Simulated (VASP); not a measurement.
# Si3N4 (P31c) in VASP: further runs

Aim: see how the results for Si3N4 move with the level of theory and the settings. Levels: PBE, r2SCAN. Tasks: electric field gradients.

Everything below comes from runs of VASP 6.6.1. Logs are shortened: lines on timing, memory, paths and dates and some standing lists are left out, and cuts for length are marked.

### Step 1. The cell of the first run

The structure is trigonal, space group P31c (No. 159). Conventional cell: a = 7.781 Å, b = 7.781 Å, c = 5.641 Å, α = 90.00°, β = 90.00°, γ = 120.00°. Si (site symmetry 1) has 4 N at 1.72 to 1.82 Å within 2.3 Å. Si (site symmetry 1) has 4 N at 1.68 to 1.76 Å within 2.2 Å. N (site symmetry 3) has 3 Si at 1.73 Å within 2.3 Å. Within 2.3 Å of N (site symmetry 3) lie 3 Si at 1.74 Å. N (site symmetry 1) has 3 Si at 1.75 to 1.82 Å within 2.3 Å. N (site symmetry 1) has 3 Si at 1.68 to 1.75 Å within 2.2 Å.

### Step 2. Electric field gradients, PBE

INCAR

```
PREC     = Accurate       # precision mode
ENCUT    = 520            # plane-wave cutoff, eV
EDIFF    = 1E-8           # SCF threshold, eV
ISMEAR   = -1             # smearing method
SIGMA    = 0.02           # smearing width, eV
LREAL    = Auto         
LASPH    = T              # aspherical terms in the spheres
NELM     = 100            # most SCF steps
ALGO     = Normal         # electronic algorithm
ISIF     = 2              # what is computed and relaxed
LWAVE    = F              # write WAVECAR
LCHARG   = F              # write CHGCAR
GGA      = PE             # functional
LEFG     = T            
NBANDS   = 84             # bands
```

KPOINTS

```
regular mesh
0
Gamma
  4 4 5
```

POSCAR

```
Si3N4
1.0
    7.7809000000      0.0000000000      0.0000000000
   -3.8904500000      6.7384570643      0.0000000000
    0.0000000000      0.0000000000      5.6407000000
Si N
12 16
Direct
    0.0808000000      0.5182000000      0.6898000000
    0.4818000000      0.5626000000      0.6898000000
    0.4374000000      0.9192000000      0.6898000000
    0.5182000000      0.0808000000      0.1898000000
    0.5626000000      0.4818000000      0.1898000000
    0.9192000000      0.4374000000      0.1898000000
    0.2506000000      0.1688000000      0.4741000000
    0.8312000000      0.0818000000      0.4741000000
    0.9182000000      0.7494000000      0.4741000000
    0.1688000000      0.2506000000      0.9741000000
    0.0818000000      0.8312000000      0.9741000000
    0.7494000000      0.9182000000      0.9741000000
    0.0000000000      0.0000000000      0.5000000000
    0.0000000000      0.0000000000      0.0000000000
    0.3333333333      0.6666666667      0.6368000000
    0.6666666667      0.3333333333      0.1368000000
    0.6570000000      0.6142000000      0.4674000000
    0.3858000000      0.0428000000      0.4674000000
    0.9572000000      0.3430000000      0.4674000000
    0.6142000000      0.6570000000      0.9674000000
    0.0428000000      0.3858000000      0.9674000000
    0.3430000000      0.9572000000      0.9674000000
    0.3102000000      0.3160000000      0.7279000000
    0.6840000000      0.9942000000      0.7279000000
    0.0058000000      0.6898000000      0.7279000000
    0.3160000000      0.3102000000      0.2279000000
    0.9942000000      0.6840000000      0.2279000000
    0.6898000000      0.0058000000      0.2279000000
```

Potentials or basis: VASP PAW PBE potentials, release 64 (Si, N).

The run is started by

```sh
$ cat potpaw_PBE.64/Si/POTCAR potpaw_PBE.64/N/POTCAR > POTCAR
$ mpirun -np 1 vasp_std > vasp.out
```

OUTCAR:

```text
PREC = Accurate
   ENCUT = 520
   EDIFF = 1E-8
   ISMEAR = -1
   LREAL = Auto
   LASPH = T
   NELM = 100
   ISIF = 2
   GGA = PE

 ion  position               nearest neighbor table
   1  0.081  0.518  0.690-  25 1.72  15 1.74  19 1.75  21 1.82  11 2.91   9 2.93   3 2.96   2 2.96
                            10 2.97   6 3.02   6 3.02
   2  0.482  0.563  0.690-  23 1.72  15 1.74  17 1.75  20 1.82  10 2.91   7 2.93   3 2.96   1 2.96
                            12 2.97   5 3.02   5 3.02
   3  0.437  0.919  0.690-  24 1.72  15 1.74  18 1.75  22 1.82  12 2.91   8 2.93   1 2.96   2 2.96
                            11 2.97   4 3.02   4 3.02
   4  0.518  0.081  0.190-  28 1.72  16 1.74  22 1.75  18 1.82   8 2.91  12 2.93   5 2.96   6 2.96
                             7 2.97   3 3.02   3 3.02
   5  0.563  0.482  0.190-  26 1.72  16 1.74  20 1.75  17 1.82   7 2.91  10 2.93   4 2.96   6 2.96
                             9 2.97   2 3.02   2 3.02
   6  0.919  0.437  0.190-  27 1.72  16 1.74  21 1.75  19 1.82   9 2.91  11 2.93   4 2.96   5 2.96
                             8 2.97   1 3.02   1 3.02
   7  0.251  0.169  0.474-  26 1.68  13 1.73  23 1.75  18 1.76   5 2.91   2 2.93   4 2.97   9 2.98
                             8 2.98  10 3.03  10 3.03
   8  0.831  0.082  0.474-  28 1.68  13 1.73  24 1.75  19 1.76   4 2.91   3 2.93   6 2.97   9 2.98
                             7 2.98  12 3.03  12 3.03
   9  0.918  0.749  0.474-  27 1.68  13 1.73  25 1.75  17 1.76   6 2.91   1 2.93   5 2.97   7 2.98
[... 9 lines left out ...]
  15  0.333  0.667  0.637-   3 1.74   1 1.74   2 1.74
  16  0.667  0.333  0.137-   6 1.74   4 1.74   5 1.74
  17  0.657  0.614  0.467-   2 1.75   9 1.76   5 1.82
  18  0.386  0.043  0.467-   3 1.75   7 1.76   4 1.82
[... 8 lines left out ...]
  27  0.994  0.684  0.228-   9 1.68   6 1.72  11 1.75
  28  0.690  0.006  0.228-   8 1.68   4 1.72  12 1.75

  LATTYP: Found a hexagonal cell.
 ALAT       =     7.7809000000
 C/A-ratio  =     0.7249418448

  Lattice vectors:

 A1 = (   7.7809000000,   0.0000000000,   0.0000000000)
 A2 = (  -3.8904500000,   6.7384570643,   0.0000000000)
 A3 = (   0.0000000000,   0.0000000000,   5.6407000000)

Analysis of symmetry for initial positions (statically):
=====================================================================
 Subroutine PRICEL returns:
 Original cell was already a primitive cell.

 Routine SETGRP: Setting up the symmetry group for a
 hexagonal supercell.

 Subroutine GETGRP returns: Found  6 space group operations
 (whereof  3 operations were pure point group operations)
 out of a pool of 24 trial point group operations.

The static configuration has the point symmetry C_3 .
 The point group associated with its full space group is C_3v.

Analysis of symmetry for dynamics (positions and initial velocities):
=====================================================================
 Subroutine PRICEL returns:
 Original cell was already a primitive cell.

 Routine SETGRP: Setting up the symmetry group for a
 hexagonal supercell.

 Subroutine GETGRP returns: Found  6 space group operations
 (whereof  3 operations were pure point group operations)
 out of a pool of 24 trial point group operations.

The dynamic configuration has the point symmetry C_3 .
 The point group associated with its full space group is C_3v.

 Subroutine INISYM returns: Found  6 space group operations
 (whereof  3 operations are pure point group operations),
 and found     1 'primitive' translations

----------------------------------------------------------------------------------------

                                     Primitive cell

  volume of cell :     295.7490

  direct lattice vectors                    reciprocal lattice vectors
     7.780900000  0.000000000  0.000000000     0.128519837  0.074200963  0.000000000
    -3.890450000  6.738457064  0.000000000     0.000000000  0.148401925  0.000000000
     0.000000000  0.000000000  5.640700000     0.000000000  0.000000000  0.177282961

  length of vectors
     7.780900000  7.780900000  5.640700000     0.148401925  0.148401925  0.177282961

[... 127 lines left out ...]
   ISIF   =      2    stress and relaxation
   ISYM   =      2    0-nonsym 1-usesym 2-fastsym
   POTIM  = 0.5000    time-step for ionic-motion
   TEBEG  =    0.0;   TEEND  =   0.0 temperature during run
   PSTRESS=    0.0 pullay stress
   NELECT =     128.0000    total number of electrons
   NUPDOWN=      -1.0000    fix difference up-down
   EMIN   =  10.00;   EMAX   =-10.00  energy-range for DOS
   EFERMI =   0.00;   METHOD = LEGACY
   ISMEAR =    -1;   SIGMA  =   0.02  broadening in eV -4-tet -1-fermi 0-gaus
   EFERMI_NEDOS =   21; number of points for ismear=-14 and -15
   IALGO  =     38    algorithm
   IMIX   =      4    mixing-type and parameters
     AMIX     =   0.40;   BMIX     =  1.00
     AMIX_MAG =   1.60;   BMIX_MAG =  1.00
  volume/ion in A,a.u.               =      10.56        71.28
  Fermi-wavevector in a.u.,A,eV,Ry     =   1.238332  2.340108 20.864069  1.533466
  Thomas-Fermi vector in A             =   2.372862
   LORBIT       =      0    0 simple, 1 ext, 2 COOP (PROOUT), +10 PAW based schemes
   GGA     = PE    functional components
   LHFCALC =     F    Hartree Fock is set to
   AEXX    =    0.0000 exact exchange contribution
   IVDW    =     0    specifies the selected vdW correction
   LEPSILON=     F    determine dielectric tensor
   LRPA    =     F    only Hartree local field effects (RPA)
 non-spin polarized calculation
  energy-cutoff  :      520.00
  volume of cell :      295.75
 maximum number of plane-waves:      7995
 NGX is ok and might be reduce to    60
   NGX = 29   NGY = 29   NGZ = 21

 number of electron     127.9999992 magnetization

 Free energy of the ion-electron system (eV)
  ---------------------------------------------------
  ext. energy  EPLUGINS =         0.00000000
  ---------------------------------------------------
  free energy    TOTEN  =      -228.23827167 eV

  energy without entropy =     -228.23827167  energy(sigma->0) =     -228.23827167

 E-fermi :   6.7783     XC(G=0): -10.7251

 val. band max:        6.2719950696   @ k =   0.5000   0.0000   0.0000
 cond. band min:      11.1200732937   @ k =   0.0000   0.0000   0.0000
 fundamental gap:      4.8480782241
 Fermi energy:         6.7783256245

 k-point     1 :       0.0000    0.0000    0.0000
  band No.  band energies     occupation
      1     -11.7231      2.00000
      2     -10.3402      2.00000
      3     -10.3402      2.00000
      4      -9.6662      2.00000
      5      -9.5831      2.00000
      6      -9.3742      2.00000
[... 1095 lines left out ...]
     75      13.2264      0.00000
     76      13.4876      0.00000
 [bands above 76 left out]

------------------------ aborting loop because EDIFF is reached ----------------------------------------

  FORCE on cell =-STRESS in cart. coord.  units (eV):
  Direction    XX          YY          ZZ          XY          YZ          ZX
  --------------------------------------------------------------------------------------
  -------------------------------------------------------------------------------------
  Total        6.8661761      6.8661761      5.5930567      0.0000000     -0.0000000      0.0000000
  in kB       37.1965122     37.1965122     30.2995725      0.0000000     -0.0000000      0.0000000
  external PRESSURE =      34.8975323 kB  Pullay stress =       0.0000000 kB

 VOLUME and BASIS-vectors are now :
 -----------------------------------------------------------------------------
  energy-cutoff  :      520.00
  volume of cell :      295.75
      direct lattice vectors                 reciprocal lattice vectors
     7.780900000  0.000000000  0.000000000     0.128519837  0.074200963  0.000000000
    -3.890450000  6.738457064  0.000000000     0.000000000  0.148401925  0.000000000
     0.000000000  0.000000000  5.640700000     0.000000000  0.000000000  0.177282961

 POSITION                                       TOTAL-FORCE (eV/Angst)
 -----------------------------------------------------------------------------------
     -1.38733      3.49187      3.89095         0.940338     -1.513951      0.588392
      1.56007      3.79106      3.89095         0.840951      1.571332      0.588392
     -0.17274      6.19399      3.89095        -1.781288     -0.057381      0.588392
      3.71771      0.54447      1.07060        -1.781288      0.057381      0.588392
      2.50312      3.24659      1.07060         0.940338      1.513951      0.588392
      5.45052      2.94740      1.07060         0.840951     -1.571332      0.588392
[... 20 lines left out ...]
      5.07470      4.60910      1.28552         0.713331      0.067854     -0.969790
      5.34470      0.03908      1.28552        -0.297903     -0.651690     -0.969790
 -----------------------------------------------------------------------------------
    total drift:                               -0.000001     -0.000002      0.015158

  FREE ENERGIE OF THE ION-ELECTRON SYSTEM (eV)
  ---------------------------------------------------
  free  energy   TOTEN  =      -228.2382716705 eV

  energy  without entropy=     -228.2382716705  energy(sigma->0) =     -228.23827167

 Electric field gradients (V/A^2)
---------------------------------------------------------------------
 ion       V_xx      V_yy      V_zz      V_xy      V_xz      V_yz
---------------------------------------------------------------------
   1      -1.922   -12.294    14.216    -5.473     4.479   -12.814
   2     -14.440     0.225    14.216    -1.755     8.858    10.286
   3      -4.961    -9.254    14.216     7.228   -13.337     2.528
   4      -4.961    -9.254    14.216    -7.228   -13.337    -2.528
   5      -1.922   -12.294    14.216     5.473     4.479    12.814
   6     -14.440     0.225    14.216     1.755     8.858   -10.286
[... 20 lines left out ...]
  27     -28.310    11.856    16.454   -16.601   -19.928    -6.692
  28      16.192   -32.646    16.454    -9.093     4.168    20.604
---------------------------------------------------------------------

 Electric field gradients after diagonalization (V/A^2)
 (convention: |V_zz| > |V_xx| > |V_yy|)
----------------------------------------------------------------------
 ion       V_xx      V_yy      V_zz     asymmetry (V_yy - V_xx)/ V_zz
----------------------------------------------------------------------
   1     -18.229    -2.862    21.092       0.729
   2     -18.229    -2.862    21.092       0.729
   3     -18.229    -2.862    21.092       0.729
   4     -18.229    -2.862    21.092       0.729
   5     -18.229    -2.862    21.092       0.729
   6     -18.229    -2.862    21.092       0.729
[... 20 lines left out ...]
  27      24.057    17.801   -41.859       0.149
  28      24.057    17.802   -41.859       0.149
----------------------------------------------------------------------

           NMR quadrupolar parameters

 Cq : quadrupolar parameter    Cq=e*Q*V_zz/h
 eta: asymmetry parameters     (V_yy - V_xx)/ V_zz
 Q  : nuclear electric quadrupole moment in mb (millibarn)
----------------------------------------------------------------------
 ion       Cq(MHz)       eta       Q (mb)
----------------------------------------------------------------------
   1       0.051       0.729       1.000
   2       0.051       0.729       1.000
   3       0.051       0.729       1.000
   4       0.051       0.729       1.000
   5       0.051       0.729       1.000
   6       0.051       0.729       1.000
[... 20 lines left out ...]
  27      -0.101       0.149       1.000
  28      -0.101       0.149       1.000
----------------------------------------------------------------------
```

It took 9.1 min on 1 thread of Intel Xeon 6975P-C (Granite Rapids), shared host; peak memory 0.48 GiB.

Results:

```
Free energy            : -228.2383 eV
Pressure               : 3.5 GPa
Largest force          : 1.954 eV/Å
Band gap on the k mesh : 4.85 eV, indirect (least direct gap 4.89 eV)
```

Forces in eV/Å, atoms in the order of the input:
```
Si   0.940 -1.514  0.588
Si   0.841  1.571  0.588
Si  -1.781 -0.057  0.588
Si  -1.781  0.057  0.588
Si   0.940  1.514  0.588
Si   0.841 -1.571  0.588
Si   0.694 -1.081  1.472
Si   0.589  1.142  1.472
Si  -1.284 -0.061  1.472
Si  -1.284  0.061  1.472
Si   0.694  1.081  1.472
Si   0.589 -1.142  1.472
N    0.000  0.000 -0.786
N    0.000  0.000 -0.786
N    0.000  0.000 -0.061
N    0.000  0.000 -0.061
N   -0.119 -0.793 -0.808
N    0.746  0.294 -0.808
N   -0.627  0.499 -0.808
N   -0.627 -0.499 -0.808
N   -0.119  0.793 -0.808
N    0.746 -0.294 -0.808
N    0.713 -0.068 -0.970
N   -0.298  0.652 -0.970
N   -0.415 -0.584 -0.970
N   -0.415  0.584 -0.970
N    0.713  0.068 -0.970
N   -0.298 -0.652 -0.970
```

Electric field gradients, principal values (V/Å²):
| atom | least | middle | greatest (by size) |
| --- | --- | --- | --- |
| 1 Si | -2.862 | -18.229 | 21.092 |
| 2 Si | -2.862 | -18.229 | 21.092 |
| 3 Si | -2.862 | -18.229 | 21.092 |
| 4 Si | -2.862 | -18.229 | 21.092 |
| 5 Si | -2.862 | -18.229 | 21.092 |
| 6 Si | -2.862 | -18.229 | 21.092 |
| 7 Si | 6.995 | 11.694 | -18.689 |
| 8 Si | 6.995 | 11.694 | -18.689 |
| 9 Si | 6.995 | 11.694 | -18.689 |
| 10 Si | 6.995 | 11.694 | -18.689 |
| 11 Si | 6.995 | 11.694 | -18.689 |
| 12 Si | 6.995 | 11.694 | -18.689 |
| 13 N | 24.466 | 24.467 | -48.933 |
| 14 N | 24.466 | 24.467 | -48.933 |
| 15 N | 17.232 | 17.234 | -34.466 |
| 16 N | 17.232 | 17.234 | -34.466 |
| 17 N | 20.620 | 25.568 | -46.188 |
| 18 N | 20.620 | 25.569 | -46.189 |
| 19 N | 20.620 | 25.568 | -46.188 |
| 20 N | 20.620 | 25.568 | -46.188 |
| 21 N | 20.620 | 25.569 | -46.189 |
| 22 N | 20.620 | 25.568 | -46.188 |
| 23 N | 17.801 | 24.057 | -41.858 |
| 24 N | 17.801 | 24.057 | -41.859 |
| 25 N | 17.802 | 24.057 | -41.859 |
| 26 N | 17.801 | 24.057 | -41.858 |
| 27 N | 17.801 | 24.057 | -41.859 |
| 28 N | 17.802 | 24.057 | -41.859 |

Caveat: without QUAD_EFG the Cq values of the log hold for a quadrupole moment of 1 mb, not for the nuclei; forces of over 1 eV/Å act on the atoms, so gaps and moduli don't describe the material at rest. A k mesh can miss the band edges.

[end of part 1 of 4]
